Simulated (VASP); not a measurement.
Runs of VASP 6.6.1 on NaI. The structure is cubic, space group Pm-3m (No. 221). Conventional cell: a = 4.041 Å, b = 4.041 Å, c = 4.041 Å, α = 90.00°, β = 90.00°, γ = 90.00°. Within 4.6 Å of Na (site symmetry m-3m) lie 8 I at 3.50 Å and 6 Na at 4.04 Å. I (site symmetry m-3m) has 8 Na at 3.50 Å and 6 I at 4.04 Å within 4.6 Å. 

```tsv
level	k mesh	smearing	gap on the mesh (eV)	pressure (GPa)
PBEsol	4 × 4 × 4	gaussian 0.001 eV	2.19	-0.4
PBE	2 × 2 × 2	gaussian 0.01 eV	2.11	4.3
PBEsol	2 × 2 × 2	gaussian 0.01 eV	(a)	3.5
PBEsol	4 × 4 × 4	fermi-dirac 0.001 eV	2.19	-0.4
PBEsol	4 × 4 × 4	gaussian 0.01 eV	2.19	-0.4
```

Alike in all rows: task single point; potentials or basis VASP PAW PBE potentials, release 64 (Na_pv, I); no spin polarisation; cell as given; cutoff (eV) 500.

Question: Fill in the values left out.

Answer: (a) 2.01.

Caveats: some runs use coarse meshes; the structure was generated, so it needn't be the stable form of NaI; spin-orbit coupling is left out, which moves the levels of the heavy elements; the PAW data sets were made with another functional, which shifts forces and pressure a little (at least some runs).

A k mesh can miss the band edges, and the runs leave out spin-orbit coupling on I.

Wall-clock times with 2 atoms in the input: PBE single point, 5.5 s; PBEsol single point (4 runs), 5.7 to 20 s each. They ran on one MPI rank of AMD EPYC 7R13 (Zen 3). Launch command: `mpirun -np 1 vasp_std > vasp.out`. The times give a sense of scale, and aren't a controlled comparison. The hosts were shared with other jobs, which can slow a run.
